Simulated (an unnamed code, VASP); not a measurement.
**One calculation of BAs, two programs**

INCAR

```
SYSTEM = BAs
PREC = Accurate
ENCUT = 420
EDIFF = 1E-6
ISMEAR = 0
SIGMA = 0.05
LREAL = .False.
LASPH = .True.
NELM = 120
ALGO = Normal
ISIF = 2
LWAVE = .False.
LCHARG = .True.
LDIPOL = .True.
IDIPOL = 3
DIPOL = 0.5 0.5 0.350
GGA = PE
IVDW = 12
LELF = .True.
LVHAR = .True.
LVACPOTAV = .True.
NBANDS = 16
GGA_COMPAT = .False.
NELMDL = -8
```

The input KPOINTS:

```
regular mesh
0
Gamma
  9 9 1
  0 0 0
```

Contents of POSCAR:

```
BAs
1.0
    3.3752581598      0.0000000000      0.0000000000
   -1.6876290799      2.9230593107      0.0000000000
    0.0000000000      0.0000000000     17.5000000000
B As
2 2
Direct
    0.3333333333      0.6666666667      0.2571428571
    1.0000000000      0.0000000000      0.4428571429
    0.6666666667      0.3333333333      0.2571428571
    1.3333333333     -0.3333333333      0.4428571429
```

Input for the unnamed code:

```yaml
crystal:
  lattice:
    - [3.3752581874, 0.0, 0.0]
    - [-1.6876290937, 2.9230593346, 0.0]
    - [0.0, 0.0, 17.5]
  atoms:
    - { symbol: B, position: [0.3333333333, 0.6666666667, 0.2571428571] }
    - { symbol: As, position: [0.6666666667, 0.3333333333, 0.2571428571] }
    - { symbol: B, position: [1.0, 0.0, 0.4428571429] }
    - { symbol: As, position: [1.3333333333, -0.3333333333, 0.4428571429] }
basis:
  ecutwfc: 420
kpoints:
  mp_grid: { grid: [9, 9, 1] }
hamiltonian:
  xc: pbe
  dispersion: d3bj
scf:
  occupations: { method: gaussian, width: 0.05 }
output:
  forces: true
  eigenvalues: true
efield:
  axis: 3
  dipole_correction: true
  ramp_width: 0.04
```

Alike in both runs: task single point; functional PBE; dispersion D3(BJ); k mesh 9 × 9 × 1; occupations gaussian, width 0.05 eV; no spin polarisation.

|  | VASP | unnamed code |
| --- | --- | --- |
| version | VASP 6.6.1 | unnamed code |
| potentials or method | VASP PAW PBE potentials, release 64 (B, As), cutoff 420 eV | scalar-relativistic, plane waves, PAW |
| valence electrons in the cell | 16 | 36 |

```tsv
	VASP	unnamed code	unnamed code less VASP
gap on the k mesh at the Fermi level (eV)	0.59	0.59	+0.008
least direct gap on the mesh (eV)	0.59	0.59	+0.008
rms of the force components (eV/Å)	0.112	0.112	-0.0002
```

VASP's potentials hold 16 valence electrons a cell and the unnamed code's 36, so a difference there can come from the potentials and not from the codes.

Cost of the runs:

- unnamed code: 4.6 s of wall time on 1 thread of an Arm Neoverse V2, started by `dft run input.yaml --threads 1 --pin off --max-ram 3072MiB --backend cpu --events-out ev --progress --plain --runs-dir out`.

Each run was timed once on a host shared with other jobs, which can slow it. A run may also have computed things that aren't shown. The unnamed code was a development build.
